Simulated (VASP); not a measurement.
Here is a VASP 6.6.1 calculation.

The input INCAR:

```
SYSTEM = SiO2
ALGO     = Normal         ! electronic algorithm
EDIFF    = 1E-6           ! SCF threshold, eV
ENCUT    = 600            ! plane-wave cutoff, eV
GGA      = PE             ! functional
GGA_COMPAT= .FALSE.      
ISIF     = 2              ! what is computed and relaxed
ISMEAR   = 0              ! smearing method
LASPH    = .TRUE.         ! aspherical terms in the spheres
LCHARG   = .FALSE.        ! write CHGCAR
LREAL    = .FALSE.        ! projectors in reciprocal space
LWAVE    = .FALSE.        ! write WAVECAR
NBANDS   = 25             ! bands
NELM     = 120            ! most SCF steps
PREC     = Accurate       ! precision mode
SIGMA    = 0.01           ! smearing width, eV
```

File KPOINTS:

```
k-points
0
G
  6 6 8
  0 0 0
```

File POSCAR:

```
SiO2
1.0
    4.2502806574      0.0000000000      0.0000000000
    0.0000000000      4.2502806574      0.0000000000
    0.0000000000      0.0000000000      2.7117631025
Si O
2 4
Direct
    0.0000000000      0.0000000000      0.0000000000
    0.5000000000      0.5000000000      0.5000000000
    0.3059000000      0.3059000000      0.0000000000
    0.1941000000      0.8059000000      0.5000000000
    0.6941000000      0.6941000000      0.0000000000
    0.8059000000      0.1941000000      0.5000000000
```

Potentials or basis: VASP PAW PBE potentials, release 64 (Si, O).

The run is started by

```bash
$ cat potpaw_PBE.64/Si/POTCAR potpaw_PBE.64/O/POTCAR > POTCAR
$ mpirun -np 1 vasp_std > vasp.out
```

(1) What does it give for the pressure?

(2) What does it give for the largest force?

Results:

(1) -5.2 GPa.

(2) 0.237 eV/Å.

Caveat: the cell stands under tension.

Time and hardware: the PBE single point behind this (6 atoms in its input) took 40 s (wall time) on one MPI rank of Intel Xeon 8481C. The host was shared, so the time is rough.
